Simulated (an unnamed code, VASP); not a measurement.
CuF in VASP and in the unnamed code

```xyz
4
Lattice="3.6087 0.0000 0.0000 -1.8043 3.1252 0.0000 0.0000 0.0000 5.0825" Properties=species:S:1:pos:R:3 pbc="T T T"
Cu    0.0000    2.0835    1.2706
Cu    1.8043    1.0417    3.8119
F     1.8043    1.0417    1.2706
F     0.0000    2.0835    3.8119
```

Change from the starting cell: biaxial_xy strain +2.9%.

Alike in both runs: task single point; functional HSE06; k mesh 6 × 6 × 4; occupations fermi-dirac, width 0.02 eV; no spin polarisation.

```csv
,VASP,unnamed code
version,VASP 6.6.1,unnamed code
potentials or method,"VASP PAW PBE potentials, release 64 (Cu, F)","plane waves, PAW"
plane-wave cutoff (eV),520,420
valence electrons in the cell,36,52
```

The unnamed code gave:

- pressure (GPa): -1.0
- traceless stress, the component that is largest in VASP (GPa): 1.48

**Question.** What did VASP give for the same quantities?

**Answer.** Pressure (GPa): -0.8; traceless stress, the component that is largest in VASP (GPa): 1.33.

With one functional, cell and mesh, what is left measures potentials, basis and numerics. VASP's potentials hold 36 valence electrons a cell and the unnamed code's 52, so a difference there can come from the potentials and not from the codes. The unnamed code's warnings: stress exchange threshold loose, stress scf threshold loose.

Run times:

|  | VASP | unnamed code |
| --- | --- | --- |
| wall time | not given | 125 s |
| run on | 4 cores (one MPI rank each) | 4 threads |
| processor | Intel Xeon Platinum 8259CL (Skylake/Cascade Lake) | not recorded |
| launch command | `mpirun -np 4 vasp_std > vasp.out` | `dft run input.yaml --threads 4 --pin off --max-ram 3686MiB --backend cpu --events-out ev --progress --plain --runs-dir out` |

Each run was timed once on a shared host, so it is rough. A run may also have computed things that aren't shown. The unnamed code was a development build. These times show the scale of the cost.
